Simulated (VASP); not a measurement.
Here is a VASP 6.6.1 calculation.

File INCAR:

```
ALGO = Normal
EDIFF = 1E-6
ENCUT = 520
GGA = PE
ISIF = 2
ISMEAR = 0
LASPH = T
LCHARG = F
LREAL = F
LWAVE = F
NBANDS = 51
NELM = 60
PREC = Accurate
SIGMA = 0.05
```

The input KPOINTS:

```
k-points
0
Gamma
  1 1 13
```

File POSCAR:

```
AlNi
1.0
   15.1000000000      0.0000000000      0.0000000000
    0.0000000000     13.6000000000      0.0000000000
    0.0000000000      0.0000000000      3.8557338972
Al Ni
6 6
Direct
    0.3043570796      0.5536002330      0.0000000000
    0.5674193454      0.5592334950      0.0000000000
    0.5679198041      0.3378594847      0.0000000000
    0.4325806546      0.5592334950      0.5000000000
    0.4320801959      0.3378594847      0.5000000000
    0.6956429204      0.5536002330      0.5000000000
    0.4405150511      0.6596322251      0.0000000000
    0.4342530352      0.4383420866      0.0000000000
    0.3132678568      0.4513324756      0.5000000000
    0.6867321432      0.4513324756      0.0000000000
    0.5594849489      0.6596322251      0.5000000000
    0.5657469648      0.4383420866      0.5000000000
```

Potentials or basis: VASP PAW PBE potentials, release 64 (Al, Ni).

The run is started by

```sh
$ cat potpaw_PBE.64/Al/POTCAR potpaw_PBE.64/Ni/POTCAR > POTCAR
$ mpirun -np 1 vasp_std > vasp.out
```

Problem. Estimate the largest force.

Solution. 0.028 eV/Å.

Problem. Predict the band gap on the k mesh.

Solution. Zero (bands 39 and 40 overlap by 0.38 eV).

Forces in eV/Å, atoms in the order of the input:
```
Al   0.006  0.000  0.000
Al   0.002 -0.008  0.000
Al   0.002 -0.003  0.000
Al  -0.002 -0.008  0.000
Al  -0.002 -0.003  0.000
Al  -0.006  0.000  0.000
Ni  -0.008  0.019  0.000
Ni   0.003  0.002  0.000
Ni  -0.027 -0.009  0.000
Ni   0.027 -0.009  0.000
Ni   0.008  0.019  0.000
Ni  -0.003  0.002  0.000
```

Spin polarisation is off, so any magnetic state and its effect on volume and gap are missing.

The PBE single point behind this (12 atoms in its input) took 6.8 min of wall time on one MPI rank of Intel Xeon 6975P-C (Granite Rapids). The host was shared with other jobs.
